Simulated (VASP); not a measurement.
CoPdO2: single point with PBE

The system is CoPdO2.

```
Co Pd O
1.0
     1.42805    0.82449    5.93999
    -1.42805    0.82449    5.93999
     0.00000   -1.64897    5.93999
Co Pd O
1 1 2
Direct
  0.50000 0.50000 0.50000
  0.00000 0.00000 0.00000
  0.11279 0.11279 0.11279
  0.88721 0.88721 0.88721
```

```
Program                : VASP 6.6.1
Task                   : single point
Functional             : PBE
Potentials or basis    : VASP PAW PBE potentials, release 64 (Co, Pd, O)
Cutoff                 : 520 eV
k mesh                 : 18 × 18 × 18
Occupations            : gaussian, width 0.1 eV
Spin                   : no spin polarisation
Dipole correction      : no
Further INCAR settings : ALGO = Normal; EDIFF = 1e-06; NBANDS = 24
```

* Pressure: 1.0 GPa
* Largest force: 0.059 eV/Å
* Band gap on the k mesh: zero (an odd number of electrons rules out a gap without spin polarisation)

Forces on the atoms (eV/Å):
```
Co   0.000  0.000  0.000
Pd   0.000  0.000  0.000
O    0.000  0.000 -0.059
O    0.000  0.000  0.059
```

Stress tensor (GPa, compression positive):
```
1.02 0.00 0.00
0.00 1.02 0.00
0.00 0.00 0.86
```

Levels at points of the mesh, in eV from the Fermi level:
```tsv
k point	band 14	band 15	band 16	band 17	band 18	band 19
(0.00, 0.00, 0.00)	-1.41	-1.41	-0.94	2.09	2.09	2.90
(0.50, 0.00, 0.00)	-0.74	-0.31	0.80	1.31	1.67	3.54
(0.50, 0.50, 0.00)	-0.81	-0.31	0.16	1.98	2.05	3.56
(0.50, 0.50, 0.50)	-0.74	-0.74	-0.49	1.80	1.80	4.09
```

It took 27 min on 1 thread of Intel(R) Xeon(R) 6975P-C (Granite Rapids), with other jobs on the host, peak memory 0.79 GiB.

Caveat: an odd number of electrons without spin polarisation forces a metal; a magnetic or distorted state may lie lower; the run has no spin polarisation; semilocal functionals often make such compounds metallic where correlation or magnetic order opens a gap, which also shifts bond lengths. Spin polarisation is off, so any magnetic state and its effect on volume and gap are missing.
